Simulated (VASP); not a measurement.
Here is a VASP 6.6.1 calculation.

The input INCAR:

```
SYSTEM = Ru
  PREC = Accurate
  ENCUT = 500
  EDIFF = 1E-6
  ISMEAR = 0
  SIGMA = 0.1
  LREAL = .FALSE.
  LASPH = .TRUE.
  NELM = 120
  ALGO = Normal
  ISIF = 2
  LWAVE = .FALSE.
  LCHARG = .FALSE.
  GGA = PE
  NBANDS = 21
  GGA_COMPAT = .FALSE.
```

KPOINTS

```
Automatic mesh
0
G
  18 18 10
  0 0 0
```

The input POSCAR:

```
Ru
1.0
    2.7198287521      0.0000000000      0.0000000000
   -1.3599143760      2.3554407932      0.0000000000
    0.0000000000      0.0000000000      4.2967647742
Ru
2
Direct
    0.3333333333      0.6666666667      0.2500000000
    0.6666666667      0.3333333333      0.7500000000
```

Potentials or basis: VASP PAW PBE potentials, release 64 (Ru_pv).

Command:

```bash
$ cat potpaw_PBE.64/Ru_pv/POTCAR > POTCAR
$ mpirun -np 1 vasp_std > vasp.out
```

(1) What does it give for the band gap on the k mesh?

(2) Predict the pressure.

## Answers

(1) zero (bands 14 and 15 overlap by 3.07 eV).

(2) 0.0 GPa.

Time and hardware: the PBE single point behind this (2 atoms in its input) took 78 s of wall time on one MPI rank of Intel Xeon (Emerald Rapids). The host was shared with other jobs, which can slow a run.
